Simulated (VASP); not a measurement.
# SiSe3 (P6_3/mmc) in VASP: single point with r2SCAN

Aim: the single point of SiSe3 with r2SCAN.

All numbers are computed with VASP 6.6.1; they aren't measurements. Logs are shortened: lines on timing, memory, paths and dates and some standing lists are left out, and cuts for length are marked.

### Step 1. The cell of the first run

The structure is hexagonal, space group P6_3/mmc (No. 194). Conventional cell: a = 6.481 Å, b = 6.481 Å, c = 5.202 Å, α = 90.00°, β = 90.00°, γ = 120.00°. Si (site symmetry -6m2) has 12 Se at 3.20 to 3.24 Å within 4.2 Å. Within 4.2 Å of Se (site symmetry mm2) lie 4 Si at 3.20 to 3.24 Å and 8 Se at 3.21 to 3.25 Å.

### Step 2. Single point, r2SCAN

Input file POSCAR:

```
SiSe3
1.0
    6.4807690912      0.0000000000      0.0000000000
   -3.2403845456      5.6125106690      0.0000000000
    0.0000000000      0.0000000000      5.2018171285
Si Se
2 6
Direct
    0.3333333333      0.6666666667      0.2500000000
    0.6666666667      0.3333333333      0.7500000000
    0.8330000000      0.6660000000      0.2500000000
    0.1670000000      0.8330000000      0.7500000000
    0.3340000000      0.1670000000      0.2500000000
    0.1670000000      0.3340000000      0.7500000000
    0.8330000000      0.1670000000      0.2500000000
    0.6660000000      0.8330000000      0.7500000000
```

Input file INCAR.step1:

```
PREC = Accurate
ENCUT = 550
ISMEAR = 0
SIGMA = 0.1
LREAL = F
LASPH = T
NELM = 120
NBANDS = 32
GGA = PE
ALGO = Normal
EDIFF = 1E-5
LWAVE = T
LCHARG = F
GGA_COMPAT = F
```

Input file INCAR.step2:

```
PREC = Accurate
ENCUT = 550
EDIFF = 1E-6
ISMEAR = 0
SIGMA = 0.1
LREAL = F
LASPH = T
NELM = 120
ALGO = Normal
ISIF = 2
LWAVE = F
LCHARG = F
METAGGA = R2SCAN
LMIXTAU = T
NBANDS = 32
ISTART = 1
GGA_COMPAT = F
```

Input file KPOINTS:

```
Automatic mesh
0
Gamma
  3 3 4
```

Potentials or basis: VASP PAW PBE potentials, release 64 (Si, Se).

Command:

```
> cat potpaw_PBE.64/Si/POTCAR potpaw_PBE.64/Se/POTCAR > POTCAR
> cp INCAR.step1 INCAR
> mpirun -np 1 vasp_std > vasp.out
> cp INCAR.step2 INCAR
> mpirun -np 1 vasp_std > vasp.out
```

OUTCAR:

```text
PREC = Accurate
   ENCUT = 550
   EDIFF = 1E-6
   ISMEAR = 0
   LREAL = F
   LASPH = T
   NELM = 120
   ISIF = 2
   METAGGA = R2SCAN
   ISTART = 1

 ion  position               nearest neighbor table
   1  0.333  0.667  0.250-
   2  0.667  0.333  0.750-
   3  0.833  0.666  0.250-
   4  0.167  0.833  0.750-
   5  0.334  0.167  0.250-
   6  0.167  0.334  0.750-
   7  0.833  0.167  0.250-
   8  0.666  0.833  0.750-

  LATTYP: Found a hexagonal cell.
 ALAT       =     6.4807690912
 C/A-ratio  =     0.8026542923

  Lattice vectors:

 A1 = (   6.4807690912,   0.0000000000,   0.0000000000)
 A2 = (  -3.2403845456,   5.6125106690,   0.0000000000)
 A3 = (   0.0000000000,   0.0000000000,   5.2018171285)

Analysis of symmetry for initial positions (statically):
=====================================================================
 Subroutine PRICEL returns:
 Original cell was already a primitive cell.

 Routine SETGRP: Setting up the symmetry group for a
 hexagonal supercell.

 Subroutine GETGRP returns: Found 24 space group operations
 (whereof 12 operations were pure point group operations)
 out of a pool of 24 trial point group operations.

The static configuration has the point symmetry D_3d.
 The point group associated with its full space group is D_6h.

Analysis of symmetry for dynamics (positions and initial velocities):
=====================================================================
 Subroutine PRICEL returns:
 Original cell was already a primitive cell.

 Routine SETGRP: Setting up the symmetry group for a
 hexagonal supercell.

 Subroutine GETGRP returns: Found 24 space group operations
 (whereof 12 operations were pure point group operations)
 out of a pool of 24 trial point group operations.

The dynamic configuration has the point symmetry D_3d.
 The point group associated with its full space group is D_6h.

 Subroutine INISYM returns: Found 24 space group operations
 (whereof 12 operations are pure point group operations),
 and found     1 'primitive' translations

----------------------------------------------------------------------------------------

                                     Primitive cell

  volume of cell :     189.2077

  direct lattice vectors                    reciprocal lattice vectors
     6.480769091  0.000000000  0.000000000     0.154302674  0.089086690  0.000000000
    -3.240384546  5.612510669  0.000000000     0.000000000  0.178173381  0.000000000
     0.000000000  0.000000000  5.201817129     0.000000000  0.000000000  0.192240514

  length of vectors
     6.480769091  6.480769091  5.201817129     0.178173381  0.178173381  0.192240514

  position of ions in fractional coordinates (direct lattice)
     0.333333333  0.666666667  0.250000000
     0.666666667  0.333333333  0.750000000
     0.833000000  0.666000000  0.250000000
     0.167000000  0.833000000  0.750000000
     0.334000000  0.167000000  0.250000000
     0.167000000  0.334000000  0.750000000
     0.833000000  0.167000000  0.250000000
     0.666000000  0.833000000  0.750000000

  ion indices of the primitive-cell ions
   primitive index   ion index
                 1           1
                 2           2
                 3           3
                 4           4
                 5           5
                 6           6
                 7           7
                 8           8

----------------------------------------------------------------------------------------

 KPOINTS: Automatic mesh

Automatic generation of k-mesh.
 Grid dimensions read from file:
 generate k-points for:    3    3    4

 Generating k-lattice:

  Cartesian coordinates                     Fractional coordinates (reciprocal lattice)
     0.051434225  0.029695563  0.000000000     0.333333333  0.000000000  0.000000000
     0.000000000  0.059391127  0.000000000     0.000000000  0.333333333  0.000000000
     0.000000000  0.000000000  0.048060129     0.000000000  0.000000000  0.250000000

  Length of vectors
     0.059391127  0.059391127  0.048060129

  Shift w.r.t. Gamma in fractional coordinates (k-lattice)
     0.000000000  0.000000000  0.000000000

 Subroutine IBZKPT returns following result:
 ===========================================

 Found      9 irreducible k-points:

 Following reciprocal coordinates:
            Coordinates               Weight
  0.000000  0.000000  0.000000      1.000000
  0.333333  0.000000  0.000000      6.000000
  0.333333  0.333333  0.000000      2.000000
  0.000000  0.000000  0.250000      2.000000
  0.333333  0.000000  0.250000     12.000000
  0.333333  0.333333  0.250000      4.000000
  0.000000  0.000000  0.500000      1.000000
  0.333333  0.000000  0.500000      6.000000
  0.333333  0.333333  0.500000      2.000000
   k-points           NKPTS =      9   k-points in BZ     NKDIM =      9   number of bands    NBANDS=     32
   number of dos      NEDOS =    301   number of ions     NIONS =      8
   total plane-waves  NPLWV = 100000
   dimension x,y,z NGX =    50 NGY =   50 NGZ =   40
   dimension x,y,z NGXF=   100 NGYF=  100 NGZF=   80
   ions per type =               2   6
   NGX,Y,Z   is equivalent  to a cutoff of  12.83, 12.83, 12.78 a.u.
   NGXF,Y,Z  is equivalent  to a cutoff of  25.65, 25.65, 25.57 a.u.
 SYSTEM =  unknown system
   PREC   = accura    normal or accurate (medium, high low for compatibility)
   ISTART =      1    job   : 0-new  1-cont  2-samecut
   ICHARG =      0    charge: 1-file 2-atom 10-const
   ISPIN  =      1    spin polarized calculation?
   LNONCOLLINEAR =      F non collinear calculations
   LSORBIT =      F    spin-orbit coupling
   LASPH  =      T    aspherical Exc in radial PAW
   ENCUT  =  550.0 eV  40.42 Ry    6.36 a.u.  12.39 12.39  9.95*2*pi/ulx,y,z
   NELM   =    120;   NELMIN=  2; NELMDL=  0     # of ELM steps
   EDIFF  = 0.1E-05   stopping-criterion for ELM
   LREAL  =      F    real-space projection
   EDIFFG = 0.1E-04   stopping-criterion for IOM
   NSW    =      0    number of steps for IOM
   IBRION =     -1    ionic relax: 0-MD 1-quasi-New 2-CG
   NFREE  =      0    steps in history (QN), initial steepest desc. (CG)
   ISIF   =      2    stress and relaxation
   ISYM   =      2    0-nonsym 1-usesym 2-fastsym
   POTIM  = 0.5000    time-step for ionic-motion
   TEBEG  =    0.0;   TEEND  =   0.0 temperature during run
   PSTRESS=    0.0 pullay stress
   NELECT =      44.0000    total number of electrons
   NUPDOWN=      -1.0000    fix difference up-down
   EMIN   =  10.00;   EMAX   =-10.00  energy-range for DOS
   EFERMI =   0.00;   METHOD = LEGACY
   ISMEAR =     0;   SIGMA  =   0.10  broadening in eV -4-tet -1-fermi 0-gaus
   EFERMI_NEDOS =   21; number of points for ismear=-14 and -15
   IALGO  =     38    algorithm
   IMIX   =      4    mixing-type and parameters
     AMIX     =   0.40;   BMIX     =  1.00
     AMIX_MAG =   1.60;   BMIX_MAG =  1.00
  volume/ion in A,a.u.               =      23.65       159.60
  Fermi-wavevector in a.u.,A,eV,Ry     =   1.006729  1.902443 13.789562  1.013504
  Thomas-Fermi vector in A             =   2.139490
   LORBIT       =      0    0 simple, 1 ext, 2 COOP (PROOUT), +10 PAW based schemes
   METAGGA = R2SCAN    functional components
   LHFCALC =     F    Hartree Fock is set to
   AEXX    =    0.0000 exact exchange contribution
   IVDW    =     0    specifies the selected vdW correction
   LEPSILON=     F    determine dielectric tensor
   LRPA    =     F    only Hartree local field effects (RPA)
 non-spin polarized calculation
 Gauss-broadening in eV      SIGMA  =   0.10
  energy-cutoff  :      550.00
  volume of cell :      189.21
 maximum number of plane-waves:      5612
 NGX is ok and might be reduce to    50

 number of electron      44.0000005 magnetization

 Free energy of the ion-electron system (eV)
  ---------------------------------------------------
  ext. energy  EPLUGINS =         0.00000000
  ---------------------------------------------------
  free energy    TOTEN  =       -96.06987154 eV

  energy without entropy =      -96.01581652  energy(sigma->0) =      -96.04284403

 E-fermi :   3.8726     XC(G=0): -10.1958

 val. band max:        3.8666555170   @ k =   0.0000   0.0000   0.5000
 cond. band min:       3.8750093718   @ k =   0.3333   0.0000   0.5000
 fundamental gap:      0.0083538548
 Fermi energy:         3.8726334418

 k-point     1 :       0.0000    0.0000    0.0000
  band No.  band energies     occupation
      1     -11.1813      2.00000
      2      -9.1509      2.00000
      3      -9.1509      2.00000
      4      -9.0225      2.00000
      5      -8.1914      2.00000
      6      -8.1914      2.00000
[... 24 lines left out ...]
     31       7.6538      0.00000
     32       7.7920      0.00000

 k-point     2 :       0.3333    0.0000    0.0000
  band No.  band energies     occupation
      1     -10.8284      2.00000
      2      -9.8022      2.00000
      3      -9.2549      2.00000
      4      -8.9186      2.00000
      5      -8.2776      2.00000
      6      -8.0838      2.00000
[... 24 lines left out ...]
     31       7.4669      0.00000
     32       7.6338      0.00000
[... 208 lines left out ...]
     31       6.9583      0.00000
     32       6.9583      0.00000

 k-point     9 :       0.3333    0.3333    0.5000
  band No.  band energies     occupation
      1      -9.5599      2.00000
      2      -9.5599      2.00000
      3      -9.5221      2.00000
      4      -9.5221      2.00000
      5      -8.7436      2.00000
      6      -8.7436      2.00000
[... 24 lines left out ...]
     31       6.6532      0.00000
     32       6.6532      0.00000

------------------------ aborting loop because EDIFF is reached ----------------------------------------

  FORCE on cell =-STRESS in cart. coord.  units (eV):
  Direction    XX          YY          ZZ          XY          YZ          ZX
  --------------------------------------------------------------------------------------
  -------------------------------------------------------------------------------------
  Total      -10.0802873    -10.0802873     -9.2857640      0.0000000      0.0000000      0.0000000
  in kB      -85.3580891    -85.3580891    -78.6302066      0.0000000      0.0000000      0.0000000
  external PRESSURE =     -83.1154616 kB  Pullay stress =       0.0000000 kB

 VOLUME and BASIS-vectors are now :
 -----------------------------------------------------------------------------
  energy-cutoff  :      550.00
  volume of cell :      189.21
      direct lattice vectors                 reciprocal lattice vectors
     6.480769091  0.000000000  0.000000000     0.154302674  0.089086690  0.000000000
    -3.240384546  5.612510669  0.000000000     0.000000000  0.178173381  0.000000000
     0.000000000  0.000000000  5.201817129     0.000000000  0.000000000  0.192240514

 POSITION                                       TOTAL-FORCE (eV/Angst)
 -----------------------------------------------------------------------------------
     -0.00000      3.74167      1.30045        -0.000000     -0.000000      0.000000
      3.24038      1.87084      3.90136        -0.000000     -0.000000      0.000000
      3.24038      3.73793      1.30045        -0.000000     -0.648228      0.000000
     -1.61695      4.67522      3.90136         0.561382     -0.324114      0.000000
      1.62343      0.93729      1.30045         0.561382      0.324114     -0.000000
      0.00000      1.87458      3.90136        -0.000000      0.648228     -0.000000
      4.85734      0.93729      1.30045        -0.561382      0.324114     -0.000000
      1.61695      4.67522      3.90136        -0.561382     -0.324114      0.000000
 -----------------------------------------------------------------------------------
    total drift:                               -0.000000      0.000000     -0.000000

  FREE ENERGIE OF THE ION-ELECTRON SYSTEM (eV)
  ---------------------------------------------------
  free  energy   TOTEN  =       -96.0698715418 eV

  energy  without entropy=      -96.0158165161  energy(sigma->0) =      -96.04284403
```

Wall time 3.8 min (1 thread of Intel Xeon (Emerald Rapids), shared host); peak memory 0.36 GiB.

What came out:

```
Free energy            : -96.0699 eV
Pressure               : -8.3 GPa
Largest force          : 0.648 eV/Å
Band gap on the k mesh : zero (bands 22 and 23 overlap by 1.44 eV)
```

Forces on the atoms (eV/Å):
```
Si   0.000  0.000  0.000
Si   0.000  0.000  0.000
Se   0.000 -0.648  0.000
Se   0.561 -0.324  0.000
Se   0.561  0.324  0.000
Se   0.000  0.648  0.000
Se  -0.561  0.324  0.000
Se  -0.561 -0.324  0.000
```

Stress tensor (GPa, compression positive):
```
-8.54  0.00  0.00
 0.00 -8.54  0.00
 0.00  0.00 -7.86
```

Levels at points of the mesh, in eV from the Fermi level:
```csv
k point,band 18,band 19,band 20,band 21,band 22,band 23,band 24,band 25,band 26,band 27
"(0.00, 0.00, 0.00)",-1.48,-0.95,-0.74,-0.74,0.02,0.02,1.24,1.24,1.30,1.30
"(0.00, 0.00, 0.50)",-0.01,0.05,0.05,0.05,0.05,0.80,0.80,0.80,0.80,2.48
```

Caveat: the k points lie up to 0.37 Å⁻¹ apart, too coarse for converged energies and pressures of a metal; the PAW data sets were made with another functional, which shifts forces and pressure a little.
